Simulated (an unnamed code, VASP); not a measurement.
# Two plane-wave programs on BaTiO3

```xyz
5
Lattice="2.8401 1.6397 2.3314 -2.8401 1.6397 2.3314 0.0000 -3.2795 2.3314" Properties=species:S:1:pos:R:3 pbc="T T T"
Ba    0.0000    0.0000   -0.0281
Ti    0.0000    0.0000    3.4924
O    -1.4133    0.8160    4.6064
O     0.0000   -1.6319    4.6064
O     1.4133    0.8160    4.6064
```

Change from the starting cell: polar distortion scaled by 0.25.

Alike in both runs: task single point; functional r2SCAN; k mesh 9 × 9 × 9; no spin polarisation.

|  | VASP | unnamed code |
| --- | --- | --- |
| version | VASP 6.6.1 | unnamed code |
| potentials or method | VASP PAW PBE potentials, release 64 (Ba_sv, Ti_sv, O) | scalar-relativistic, plane waves, PAW |
| plane-wave cutoff (eV) | 660 | 600 |
| occupations | gaussian, width 0.01 eV | fixed |
| valence electrons in the cell | 40 | 40 |

```tsv
	VASP	unnamed code	unnamed code less VASP
gap on the k mesh at the Fermi level (eV)	2.18	2.21	+0.025
least direct gap on the mesh (eV)	2.33	2.31	-0.022
pressure (GPa)	-1.9	-3.5	-1.61
traceless stress, the component that is largest in VASP (GPa)	-0.86	-0.83	+0.031
rms of the force components (eV/Å)	0.068	0.085	+0.0177
```

VASP's potentials were made for PBE, not for r2SCAN. Atom by atom the forces differ by 0.018 eV/Å (rms over components).

Neither program's run includes spin-orbit coupling.

Cost of the runs:

|  | VASP | unnamed code |
| --- | --- | --- |
| wall time | not given | 12 s |
| run on | 1 core | 4 threads |
| processor | virtual AMD Turin | Intel Xeon 6975P-C (Granite Rapids) |
| launch command | `mpirun -np 1 vasp_std > vasp.out` | `dft run input.yaml --threads 4 --pin off --max-ram 10240MiB --backend cpu --events-out ev --progress --plain --runs-dir out` |

Each run was timed once on a shared host, so it is rough. A time includes anything else that the run computed. The unnamed code was a development build.
